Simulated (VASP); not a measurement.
# Al2O3 (P1) in VASP: single point with PBE

Aim: the single point of Al2O3 with PBE.

Everything below comes from runs of VASP 6.6.1. Logs are shortened: lines on timing, memory, paths and dates and some standing lists are left out, and cuts for length are marked.

**1. The cell of the first run**

The typed cell holds 40 atoms: a = 7.069 Å, b = 7.069 Å, c = 7.069 Å, α = 85.73°, β = 85.73°, γ = 85.73°.

**2. Single point, PBE**

The input, INCAR:

```
  ALGO = Normal
  EDIFF = 1E-6
  ENCUT = 600
  GGA = PE
  GGA_COMPAT = F
  ISIF = 2
  ISMEAR = 0
  LASPH = T
  LCHARG = F
  LREAL = Auto
  LWAVE = F
  NBANDS = 122
  NELM = 120
  PREC = Accurate
  SIGMA = 0.02
```

The input, KPOINTS:

```
Automatic mesh
0
Gamma
  2 2 2
  0.5 0.5 0.5
```

The input, POSCAR:

```
Al2O3
1.0
   -4.8085976127     -2.7762451261      4.3749117470
    4.8085976127     -2.7762451261      4.3749117470
    0.0000000000      5.5524902522      4.3749117470
Al O
16 24
Direct
    0.1487911594      0.1497054153      0.1479495376
    0.6488355703      0.6496573387      0.1479340252
    0.6488675210      0.1496242118      0.6480864138
    0.1488234038      0.6496640550      0.6477100408
    0.3531562678      0.3539411243      0.3523507401
    0.8531404357      0.8541304386      0.3522048295
    0.8532581292      0.3541544537      0.8522442002
    0.3530832583      0.8539050331      0.8522970644
    0.6487513281      0.6496889451      0.6478334680
    0.1488712837      0.1495203487      0.6479563050
    0.1487253978      0.6496162992      0.1479378063
    0.6488279103      0.1497719452      0.1478567309
    0.8531997721      0.8539247651      0.8522580119
    0.3531036832      0.3540187690      0.8522597463
    0.3532015270      0.8540587848      0.3520537703
    0.8531290907      0.3539583667      0.3523592142
    0.4040930694      0.5987739099      0.7500685456
    0.9040763643      0.0988161628      0.7500909505
    0.9040696526      0.5987234302      0.2500664341
    0.4040792674      0.0988392495      0.2500898661
    0.4041009636      0.2516675955      0.5970419435
    0.9040782128      0.7518467471      0.5969561193
    0.9040330379      0.2519179040      0.0970445554
    0.4040752156      0.7518692053      0.0970158235
    0.5979241866      0.7518955245      0.4031462667
    0.0978863007      0.2518875493      0.4033070235
    0.0979200332      0.7517933231      0.9031850984
    0.5978758095      0.2519248713      0.9031618326
    0.7510053820      0.4049744192      0.5970482956
    0.2509625959      0.9048601852      0.5969207795
    0.2508987598      0.4048847452      0.0970006020
    0.7511167486      0.9050084766      0.0970057423
    0.2510202452      0.5986896923      0.4031015168
    0.7510598675      0.0987858804      0.4032317900
    0.7509649400      0.5987653088      0.9032519494
    0.2510239064      0.0987173464      0.9031594299
    0.5978364475      0.4049187834      0.2501629521
    0.0979567600      0.9049501358      0.2500766146
    0.0979611435      0.4049422111      0.7500769910
    0.5979455257      0.9048632170      0.7501656625
```

Potentials or basis: VASP PAW PBE potentials, release 64 (Al, O).

The run is started by

```console
> cat potpaw_PBE.64/Al/POTCAR potpaw_PBE.64/O/POTCAR > POTCAR
> mpirun -np 1 vasp_std > vasp.out
```

OUTCAR:

```text
EDIFF = 1E-6
   ENCUT = 600
   GGA = PE
   ISIF = 2
   ISMEAR = 0
   LASPH = T
   LREAL = Auto
   NELM = 120
   PREC = Accurate

 ion  position               nearest neighbor table
   1  0.149  0.150  0.148-  38 1.87  23 1.87  36 1.87  31 1.99  20 1.99  26 1.99   5 2.68  15 2.82
                            16 2.82  14 2.82   6 3.25   7 3.25   8 3.25
   2  0.649  0.650  0.148-  35 1.87  24 1.87  37 1.87  19 1.99  25 1.99  32 1.99   6 2.68  15 2.82
                            13 2.82  16 2.82   7 3.25   8 3.25   5 3.25
   3  0.649  0.150  0.648-  40 1.87  21 1.87  34 1.87  18 1.99  28 1.99  29 1.99   7 2.68  13 2.82
                            16 2.82  14 2.82   6 3.25   5 3.25   8 3.25
   4  0.149  0.650  0.648-  33 1.87  22 1.87  39 1.87  30 1.99  17 1.99  27 1.99   8 2.68  13 2.82
                            15 2.82  14 2.82   5 3.25   7 3.25   6 3.25
   5  0.353  0.354  0.352-  33 1.87  37 1.87  21 1.87  20 1.99  26 1.99  31 1.99   1 2.68  10 2.82
                            12 2.82  11 2.82   4 3.25   3 3.25   2 3.25
   6  0.853  0.854  0.352-  34 1.87  38 1.87  22 1.87  32 1.99  25 1.99  19 1.99   2 2.68  12 2.82
                            11 2.82   9 2.82   1 3.25   4 3.25   3 3.25
   7  0.853  0.354  0.852-  39 1.87  35 1.87  23 1.87  29 1.99  18 1.99  28 1.99   3 2.68  12 2.82
                             9 2.82  10 2.82   4 3.25   2 3.25   1 3.25
   8  0.353  0.854  0.852-  24 1.87  36 1.87  40 1.87  27 1.99  17 1.99  30 1.99   4 2.68  10 2.82
                            11 2.82   9 2.82   2 3.25   1 3.25   3 3.25
   9  0.649  0.650  0.648-  25 1.87  17 1.87  29 1.87  40 1.99  22 1.99  35 1.99  13 2.68   8 2.82
[... 37 lines left out ...]
  39  0.098  0.405  0.750-   7 1.87   4 1.87  14 1.99  10 1.99
  40  0.598  0.905  0.750-   3 1.87   8 1.87  13 1.99   9 1.99

  LATTYP: Found a trigonal (rhomboedric) cell.
 ALAT       =     7.0689462295
 COS(alpha) =     0.0745402989

  Lattice vectors:

 A1 = (  -4.8085976127,  -2.7762451261,   4.3749117470)
 A2 = (   4.8085976127,  -2.7762451261,   4.3749117470)
 A3 = (   0.0000000000,   5.5524902522,   4.3749117470)

Analysis of symmetry for initial positions (statically):
=====================================================================
 Subroutine PRICEL returns:
 Original cell was already a primitive cell.

 Routine SETGRP: Setting up the symmetry group for a
 trigonal (rhombohedral) supercell.

 Subroutine GETGRP returns: Found  1 space group operations
 (whereof  1 operations were pure point group operations)
 out of a pool of 12 trial point group operations.

The static configuration has the point symmetry C_1 .

Analysis of symmetry for dynamics (positions and initial velocities):
=====================================================================
 Subroutine PRICEL returns:
 Original cell was already a primitive cell.

[... 173 lines left out ...]
   NELECT =     192.0000    total number of electrons
   NUPDOWN=      -1.0000    fix difference up-down
   EMIN   =  10.00;   EMAX   =-10.00  energy-range for DOS
   EFERMI =   0.00;   METHOD = LEGACY
   ISMEAR =     0;   SIGMA  =   0.02  broadening in eV -4-tet -1-fermi 0-gaus
   EFERMI_NEDOS =   21; number of points for ismear=-14 and -15
   IALGO  =     38    algorithm
   IMIX   =      4    mixing-type and parameters
     AMIX     =   0.40;   BMIX     =  1.00
     AMIX_MAG =   1.60;   BMIX_MAG =  1.00
  volume/ion in A,a.u.               =       8.76        59.12
  Fermi-wavevector in a.u.,A,eV,Ry     =   1.339604  2.531484 24.416170  1.794538
  Thomas-Fermi vector in A             =   2.467982
   LORBIT       =      0    0 simple, 1 ext, 2 COOP (PROOUT), +10 PAW based schemes
   GGA     = PE    functional components
   LHFCALC =     F    Hartree Fock is set to
   AEXX    =    0.0000 exact exchange contribution
   IVDW    =     0    specifies the selected vdW correction
   LEPSILON=     F    determine dielectric tensor
   LRPA    =     F    only Hartree local field effects (RPA)
 non-spin polarized calculation
 Gauss-broadening in eV      SIGMA  =   0.02
  energy-cutoff  :      600.00
  volume of cell :      350.43
 maximum number of plane-waves:     11717
   NGX = 29   NGY = 29   NGZ = 29

 number of electron     191.9999995 magnetization

 Free energy of the ion-electron system (eV)
  ---------------------------------------------------
  ext. energy  EPLUGINS =         0.00000000
  ---------------------------------------------------
  free energy    TOTEN  =      -299.34012779 eV

  energy without entropy =     -299.34012779  energy(sigma->0) =     -299.34012779

 E-fermi :   5.8082     XC(G=0): -11.5376

 val. band max:        5.6996125996   @ k =   0.2500   0.2500   0.2500
 cond. band min:      12.6463160611   @ k =   0.2500   0.2500   0.2500
 fundamental gap:      6.9467034615
 Fermi energy:         5.8081591350

 k-point     1 :       0.2500    0.2500    0.2500
  band No.  band energies     occupation
      1     -12.9567      2.00000
      2     -12.2104      2.00000
      3     -12.2097      2.00000
      4     -12.2095      2.00000
      5     -11.6948      2.00000
      6     -11.6941      2.00000
[... 433 lines left out ...]
    107      15.6663      0.00000
    108      15.9042      0.00000
 [bands above 108 left out]

------------------------ aborting loop because EDIFF is reached ----------------------------------------

  FORCE on cell =-STRESS in cart. coord.  units (eV):
  Direction    XX          YY          ZZ          XY          YZ          ZX
  --------------------------------------------------------------------------------------
  -------------------------------------------------------------------------------------
  Total       -0.9713767     -0.9720851     -1.1677857     -0.0157027      0.0009173      0.0009309
  in kB       -4.4412117     -4.4444505     -5.3392091     -0.0717941      0.0041942      0.0042561
  external PRESSURE =      -4.7416238 kB  Pullay stress =       0.0000000 kB

 VOLUME and BASIS-vectors are now :
 -----------------------------------------------------------------------------
  energy-cutoff  :      600.00
  volume of cell :      350.43
      direct lattice vectors                 reciprocal lattice vectors
    -4.808597613 -2.776245126  4.374911747    -0.103980420 -0.060033124  0.076192013
     4.808597613 -2.776245126  4.374911747     0.103980420 -0.060033124  0.076192013
     0.000000000  5.552490252  4.374911747     0.000000000  0.120066247  0.076192013

 POSITION                                       TOTAL-FORCE (eV/Angst)
 -----------------------------------------------------------------------------------
      0.00440     -0.00721      1.95316         0.000639     -0.004236      0.006748
      0.00395     -2.78353      6.32799        -0.002212      0.004149      0.008659
     -2.40066      1.38168      6.32865         0.001540     -0.004537      0.002717
      2.40834      1.37961      6.32699        -0.001287      0.008809      0.015547
      0.00377     -0.00665      4.63499         0.001253     -0.003241     -0.008664
      0.00476     -2.78419      9.01002        -0.005587      0.002278     -0.006223
[... 32 lines left out ...]
      1.47615      2.76861      5.48168        -0.000850     -0.002900      0.000725
      1.47584     -0.00688      9.85656         0.003111     -0.000717     -0.004340
 -----------------------------------------------------------------------------------
    total drift:                                0.003065     -0.003826     -0.001109

  FREE ENERGIE OF THE ION-ELECTRON SYSTEM (eV)
  ---------------------------------------------------
  free  energy   TOTEN  =      -299.3401277883 eV

  energy  without entropy=     -299.3401277883  energy(sigma->0) =     -299.34012779
```

stdout:

```text
POSCAR found type information on POSCAR AlO
 POSCAR found :  2 types and      40 ions
 scaLAPACK will be used
 LDA part: xc-table for (Slater+PW92), standard interpolation
 POSCAR, INCAR and KPOINTS ok, starting setup
 FFT: planning ... GRIDC
 FFT: planning ... GRID_SOFT
 FFT: planning ... GRID
 WAVECAR not read
 entering main loop
```

It took 8.7 min on 1 thread of Intel Xeon 8259CL, shared host; peak memory 0.47 GiB.

What came out:

* Free energy: -299.3401 eV
* Pressure: -0.5 GPa
* Largest force: 0.018 eV/Å
* Band gap on the k mesh: 6.95 eV

Forces in eV/Å, atoms in the order of the input:
```
Al   0.001 -0.004  0.007
Al  -0.002  0.004  0.009
Al   0.002 -0.005  0.003
Al  -0.001  0.009  0.016
Al   0.001 -0.003 -0.009
Al  -0.006  0.002 -0.006
Al  -0.001  0.006 -0.014
Al  -0.002 -0.010 -0.002
Al  -0.003  0.003  0.016
Al   0.007 -0.001  0.011
Al  -0.008 -0.001  0.010
Al  -0.002  0.003  0.008
Al   0.008 -0.004 -0.003
Al  -0.002 -0.003 -0.005
Al   0.001  0.012  0.000
Al   0.003 -0.006 -0.003
O    0.002  0.003 -0.006
O   -0.004  0.008 -0.002
O    0.008  0.004  0.001
O   -0.003  0.000 -0.004
O    0.008 -0.002  0.005
O    0.002  0.003  0.000
O   -0.003 -0.001 -0.002
O   -0.002  0.002  0.000
O    0.002 -0.005 -0.004
O   -0.007 -0.009 -0.007
O    0.000 -0.005 -0.001
O   -0.005  0.000  0.002
O    0.000  0.002 -0.003
O   -0.006  0.003 -0.001
O   -0.003  0.000  0.002
O    0.001  0.008 -0.007
O    0.005 -0.002  0.002
O    0.006  0.000 -0.003
O   -0.001 -0.010 -0.001
O    0.004  0.005 -0.002
O   -0.003 -0.006  0.003
O    0.000  0.001 -0.004
O   -0.001 -0.003  0.001
O    0.003 -0.001 -0.004
```

Caveat: a shifted mesh leaves out Γ, where band edges can lie. A k mesh can miss the band edges.
